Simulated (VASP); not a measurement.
# SiRu (Pm-3m) in VASP: settings compared

Aim: see how the results for SiRu move with the level of theory and the settings. Levels: PBE, PBEsol, r2SCAN. Tasks: single point.

Everything below comes from runs of VASP 6.6.1. Logs are shortened: lines on timing, memory, paths and dates and some standing lists are left out, and cuts for length are marked.

### Step 1. The cell of the first run

It takes space group Pm-3m (No. 221, cubic). The conventional cell has a = 2.916 Å, b = 2.916 Å, c = 2.916 Å, α = 90.00°, β = 90.00°, γ = 90.00°. Ru (site symmetry m-3m) has 8 Si at 2.53 Å and 6 Ru at 2.92 Å within 3.3 Å. Within 3.3 Å of Si (site symmetry m-3m) lie 8 Ru at 2.53 Å and 6 Si at 2.92 Å.

### Step 2. Single point, PBE

Input file INCAR:

```
PREC = Accurate ; ENCUT = 500
EDIFF = 1E-6 ; ISMEAR = 0
SIGMA = 0.02 ; LREAL = F
LASPH = T ; NELM = 120
ALGO = Normal ; ISIF = 2
LWAVE = F ; LCHARG = F
GGA = PE ; NBANDS = 16
GGA_COMPAT = F
```

Input file KPOINTS:

```
regular mesh
0
Gamma
  9 9 9
```

Input file POSCAR:

```
SiRu
1.0
    2.9161240700      0.0000000000      0.0000000000
    0.0000000000      2.9161240700      0.0000000000
    0.0000000000      0.0000000000      2.9161240700
Ru Si
1 1
Direct
    0.0000000000      0.0000000000      0.0000000000
    0.5000000000      0.5000000000      0.5000000000
```

Potentials or basis: VASP PAW PBE potentials, release 64 (Ru_pv, Si).

Launch:

```console
$ cat potpaw_PBE.64/Ru_pv/POTCAR potpaw_PBE.64/Si/POTCAR > POTCAR
$ mpirun -np 1 vasp_std > vasp.out
```

OUTCAR:

```text
PREC = Accurate
   ENCUT = 500
   EDIFF = 1E-6
   ISMEAR = 0
   LREAL = F
   LASPH = T
   NELM = 120
   ISIF = 2
   GGA = PE

 ion  position               nearest neighbor table
   1  0.000  0.000  0.000-   2 2.53   2 2.53   2 2.53   2 2.53   2 2.53   2 2.53   2 2.53   2 2.53

   2  0.500  0.500  0.500-   1 2.53   1 2.53   1 2.53   1 2.53   1 2.53   1 2.53   1 2.53   1 2.53

  LATTYP: Found a simple cubic cell.
 ALAT       =     2.9161240700

  Lattice vectors:

 A1 = (   2.9161240700,   0.0000000000,   0.0000000000)
 A2 = (   0.0000000000,   2.9161240700,   0.0000000000)
 A3 = (   0.0000000000,   0.0000000000,   2.9161240700)

Analysis of symmetry for initial positions (statically):
=====================================================================
 Subroutine PRICEL returns:
 Original cell was already a primitive cell.

 Routine SETGRP: Setting up the symmetry group for a
 simple cubic supercell.

 Subroutine GETGRP returns: Found 48 space group operations
 (whereof 48 operations were pure point group operations)
 out of a pool of 48 trial point group operations.

The static configuration has the point symmetry O_h .

Analysis of symmetry for dynamics (positions and initial velocities):
=====================================================================
 Subroutine PRICEL returns:
 Original cell was already a primitive cell.

 Routine SETGRP: Setting up the symmetry group for a
 simple cubic supercell.

 Subroutine GETGRP returns: Found 48 space group operations
 (whereof 48 operations were pure point group operations)
 out of a pool of 48 trial point group operations.

The dynamic configuration has the point symmetry O_h .

 Subroutine INISYM returns: Found 48 space group operations
 (whereof 48 operations are pure point group operations),
 and found     1 'primitive' translations

----------------------------------------------------------------------------------------

                                     Primitive cell

  volume of cell :      24.7981

  direct lattice vectors                    reciprocal lattice vectors
     2.916124070  0.000000000  0.000000000     0.342920938  0.000000000  0.000000000
     0.000000000  2.916124070  0.000000000     0.000000000  0.342920938  0.000000000
     0.000000000  0.000000000  2.916124070     0.000000000  0.000000000  0.342920938

  length of vectors
     2.916124070  2.916124070  2.916124070     0.342920938  0.342920938  0.342920938

  position of ions in fractional coordinates (direct lattice)
[... 80 lines left out ...]
   LREAL  =      F    real-space projection
   EDIFFG = 0.1E-04   stopping-criterion for IOM
   NSW    =      0    number of steps for IOM
   IBRION =     -1    ionic relax: 0-MD 1-quasi-New 2-CG
   NFREE  =      0    steps in history (QN), initial steepest desc. (CG)
   ISIF   =      2    stress and relaxation
   ISYM   =      2    0-nonsym 1-usesym 2-fastsym
   POTIM  = 0.5000    time-step for ionic-motion
   TEBEG  =    0.0;   TEEND  =   0.0 temperature during run
   PSTRESS=    0.0 pullay stress
   NELECT =      18.0000    total number of electrons
   NUPDOWN=      -1.0000    fix difference up-down
   EMIN   =  10.00;   EMAX   =-10.00  energy-range for DOS
   EFERMI =   0.00;   METHOD = LEGACY
   ISMEAR =     0;   SIGMA  =   0.02  broadening in eV -4-tet -1-fermi 0-gaus
   EFERMI_NEDOS =   21; number of points for ismear=-14 and -15
   IALGO  =     38    algorithm
   IMIX   =      4    mixing-type and parameters
     AMIX     =   0.40;   BMIX     =  1.00
     AMIX_MAG =   1.60;   BMIX_MAG =  1.00
  volume/ion in A,a.u.               =      12.40        83.67
  Fermi-wavevector in a.u.,A,eV,Ry     =   1.471272  2.780301 29.451737  2.164642
  Thomas-Fermi vector in A             =   2.586428
   LORBIT       =      0    0 simple, 1 ext, 2 COOP (PROOUT), +10 PAW based schemes
   GGA     = PE    functional components
   LHFCALC =     F    Hartree Fock is set to
   AEXX    =    0.0000 exact exchange contribution
   IVDW    =     0    specifies the selected vdW correction
   LEPSILON=     F    determine dielectric tensor
   LRPA    =     F    only Hartree local field effects (RPA)
 non-spin polarized calculation
 Gauss-broadening in eV      SIGMA  =   0.02
  energy-cutoff  :      500.00
  volume of cell :       24.80
 maximum number of plane-waves:       647
 NGX is ok and might be reduce to    24
   NGX = 11   NGY = 11   NGZ = 11

 number of electron      18.0000002 magnetization

 Free energy of the ion-electron system (eV)
  ---------------------------------------------------
  ext. energy  EPLUGINS =         0.00000000
  ---------------------------------------------------
  free energy    TOTEN  =       -15.89201525 eV

  energy without entropy =      -15.89167668  energy(sigma->0) =      -15.89184597

 E-fermi :  13.4783     XC(G=0): -13.2478

 val. band max:       13.4722314749   @ k =   0.4444   0.4444   0.3333
 cond. band min:      13.6648953346   @ k =   0.4444   0.4444   0.4444
 fundamental gap:      0.1926638597
 Fermi energy:        13.4783228788

 k-point     1 :       0.0000    0.0000    0.0000
  band No.  band energies     occupation
      1     -29.4324      2.00000
      2     -29.4324      2.00000
      3     -29.4324      2.00000
      4       0.2364      2.00000
      5       8.3006      2.00000
      6       8.3006      2.00000
[... 433 lines left out ...]
      3     -29.4202      2.00000
      4       4.0729      2.00000
      5       7.3558      2.00000
      6       8.6050      2.00000
[... 8 lines left out ...]
     15      24.4464      0.00000
     16      25.3043      0.00000

 [... further k-points ...]

------------------------ aborting loop because EDIFF is reached ----------------------------------------

  FORCE on cell =-STRESS in cart. coord.  units (eV):
  Direction    XX          YY          ZZ          XY          YZ          ZX
  --------------------------------------------------------------------------------------
  -------------------------------------------------------------------------------------
  Total        0.8934301      0.8934301      0.8934301     -0.0000000     -0.0000000      0.0000000
  in kB       57.7235695     57.7235695     57.7235695     -0.0000000     -0.0000000      0.0000000
  external PRESSURE =      57.7235695 kB  Pullay stress =       0.0000000 kB

 VOLUME and BASIS-vectors are now :
 -----------------------------------------------------------------------------
  energy-cutoff  :      500.00
  volume of cell :       24.80
      direct lattice vectors                 reciprocal lattice vectors
     2.916124070  0.000000000  0.000000000     0.342920938  0.000000000  0.000000000
     0.000000000  2.916124070  0.000000000     0.000000000  0.342920938  0.000000000
     0.000000000  0.000000000  2.916124070     0.000000000  0.000000000  0.342920938

 POSITION                                       TOTAL-FORCE (eV/Angst)
 -----------------------------------------------------------------------------------
      0.00000      0.00000      0.00000         0.000000      0.000000      0.000000
      1.45806      1.45806      1.45806         0.000000      0.000000      0.000000
 -----------------------------------------------------------------------------------
    total drift:                                0.000000      0.000000      0.000000

  FREE ENERGIE OF THE ION-ELECTRON SYSTEM (eV)
  ---------------------------------------------------
  free  energy   TOTEN  =       -15.8920152547 eV

  energy  without entropy=      -15.8916766817  energy(sigma->0) =      -15.89184597
```

stdout:

```text
POSCAR found type information on POSCAR RuSi
 POSCAR found :  2 types and       2 ions
 scaLAPACK will be used
 LDA part: xc-table for (Slater+PW92), standard interpolation
 POSCAR, INCAR and KPOINTS ok, starting setup
 FFT: planning ... GRIDC
 FFT: planning ... GRID_SOFT
 FFT: planning ... GRID
 WAVECAR not read
 entering main loop
```

It took 7.2 s on 1 thread of AMD EPYC 9R45 (Zen 5), shared host; peak memory 0.11 GiB.

What came out:

- Free energy: -15.8920 eV
- Pressure: 5.8 GPa
- Band gap on the k mesh: zero (bands 9 and 10 overlap by 0.31 eV)

Levels at points of the mesh, in eV from the Fermi level:
| k point | band 5 | band 6 | band 7 | band 8 | band 9 | band 10 | band 11 | band 12 | band 13 | band 14 |
| --- | --- | --- | --- | --- | --- | --- | --- | --- | --- | --- |
| (0.00, 0.00, 0.00) | -5.18 | -5.18 | -0.95 | -0.95 | -0.95 | 2.61 | 2.61 | 2.61 | 9.39 | 9.39 |

Caveat: the cell stands under pressure.

### Step 3. Single point, PBEsol (13.14 Å³/atom)

This run uses another cell than the first one, of 13.14 Å³/atom.

Input file INCAR:

```
PREC     = Accurate       # precision mode
ENCUT    = 500            # plane-wave cutoff, eV
EDIFF    = 1E-6           # SCF threshold, eV
ISMEAR   = -1             # smearing method
SIGMA    = 0.05           # smearing width, eV
LREAL    = F              # projectors in reciprocal space
LASPH    = T              # aspherical terms in the spheres
NELM     = 120            # most SCF steps
ALGO     = Normal         # electronic algorithm
ISIF     = 2              # what is computed and relaxed
LWAVE    = F              # write WAVECAR
LCHARG   = F              # write CHGCAR
GGA      = PS             # functional
NBANDS   = 16             # bands
GGA_COMPAT= F
```

Input file KPOINTS:

```
Automatic mesh
0
Gamma
  9 9 9
```

Input file POSCAR:

```
SiRu
1.0
    2.9733174935      0.0000000000      0.0000000000
    0.0000000000      2.9733174935      0.0000000000
    0.0000000000      0.0000000000      2.9733174935
Ru Si
1 1
Direct
    0.0000000000      0.0000000000      0.0000000000
    0.5000000000      0.5000000000      0.5000000000
```

Potentials or basis: VASP PAW PBE potentials, release 64 (Ru_pv, Si).

Launch:

```console
$ cat potpaw_PBE.64/Ru_pv/POTCAR potpaw_PBE.64/Si/POTCAR > POTCAR
$ mpirun -np 1 vasp_std > vasp.out
```

Run time: 8.8 s. Hardware: 1 thread of AMD EPYC 7R13 (Zen 3), shared host; peak memory 0.11 GiB.

The run converged. Its results:

```
Free energy            : -17.2621 eV
Pressure               : -15.2 GPa
Band gap on the k mesh : zero (bands 9 and 10 overlap by 0.27 eV)
```

Levels at points of the mesh, in eV from the Fermi level:
| k point | band 6 | band 7 | band 8 | band 9 | band 10 | band 11 | band 12 | band 13 |
| --- | --- | --- | --- | --- | --- | --- | --- | --- |
| (0.00, 0.00, 0.00) | -4.80 | -0.89 | -0.89 | -0.89 | 2.47 | 2.47 | 2.47 | 9.17 |

Caveat: the cell stands under tension; the PAW data sets were made with another functional, which shifts forces and pressure a little.

### Step 4. Single point, r2SCAN

This run uses another cell than the first one, of 12.89 Å³/atom.

Input file POSCAR:

```
SiRu
1.0
    2.9544985242      0.0000000000      0.0000000000
    0.0000000000      2.9544985242      0.0000000000
    0.0000000000      0.0000000000      2.9544985242
Ru Si
1 1
Direct
    0.0000000000      0.0000000000      0.0000000000
    0.5000000000      0.5000000000      0.5000000000
```

Input file INCAR.step1:

```
SYSTEM = SiRu
PREC = Accurate ; ENCUT = 550
ISMEAR = -1 ; SIGMA = 0.05
LREAL = .FALSE. ; LASPH = .TRUE.
NELM = 120 ; NBANDS = 16
GGA = PE ; ALGO = Normal
EDIFF = 1E-5 ; LWAVE = .TRUE.
LCHARG = .FALSE. ; GGA_COMPAT = .FALSE.
```

Input file INCAR.step2:

```
SYSTEM = SiRu
PREC = Accurate ; ENCUT = 550
EDIFF = 1E-6 ; ISMEAR = -1
SIGMA = 0.05 ; LREAL = .FALSE.
LASPH = .TRUE. ; NELM = 120
ALGO = Normal ; ISIF = 2
LWAVE = .FALSE. ; LCHARG = .TRUE.
METAGGA = R2SCAN ; LMIXTAU = .TRUE.
LELF = .TRUE. ; LVHAR = .TRUE.
NBANDS = 16 ; ISTART = 1
GGA_COMPAT = .FALSE.
```

Input file KPOINTS:

```
regular mesh
0
G
  9 9 9
  0 0 0
```

Launch:

```console
$ cat potpaw_PBE.64/Ru_pv/POTCAR potpaw_PBE.64/Si/POTCAR > POTCAR
$ cp INCAR.step1 INCAR
$ mpirun -np 1 vasp_std > vasp.out
$ cp INCAR.step2 INCAR
$ mpirun -np 1 vasp_std > vasp.out
```

Run time: 49 s. Hardware: 1 thread of AMD EPYC 7R43 (Zen 3), shared host; peak memory 0.12 GiB.

Results (log left out):

```
Free energy            : -35.4487 eV
Pressure               : -9.7 GPa
Band gap on the k mesh : zero (bands 9 and 10 overlap by 0.39 eV)
```

Levels at points of the mesh, in eV from the Fermi level:
```tsv
k point	band 5	band 6	band 7	band 8	band 9	band 10	band 11	band 12	band 13	band 14
(0.00, 0.00, 0.00)	-5.15	-5.15	-1.07	-1.07	-1.07	2.64	2.64	2.64	9.09	9.57
```

Caveat: the cell stands under tension; the PAW data sets were made with another functional, which shifts forces and pressure a little.

### Step 5. Overview

```tsv
level	cell	cutoff (eV)	smearing	gap on the mesh (eV)	pressure (GPa)
PBE	a = 2.916 Å, 2 atoms	500	gaussian 0.02 eV	none	5.8
PBEsol	a = 2.973 Å, 2 atoms	500	fermi-dirac 0.05 eV	none	-15.2
r2SCAN	a = 2.954 Å, 2 atoms	550	fermi-dirac 0.05 eV	none	-9.7
```

Alike in all rows: task single point; potentials or basis VASP PAW PBE potentials, release 64 (Ru_pv, Si); no spin polarisation; k mesh 9 × 9 × 9.

Caveats: the cell stands under tension (at least some runs); the PAW data sets were made with another functional, which shifts forces and pressure a little (at least some runs); the cell stands under pressure (at least some runs).

Absolute energies hang on the potentials; compare differences alone.
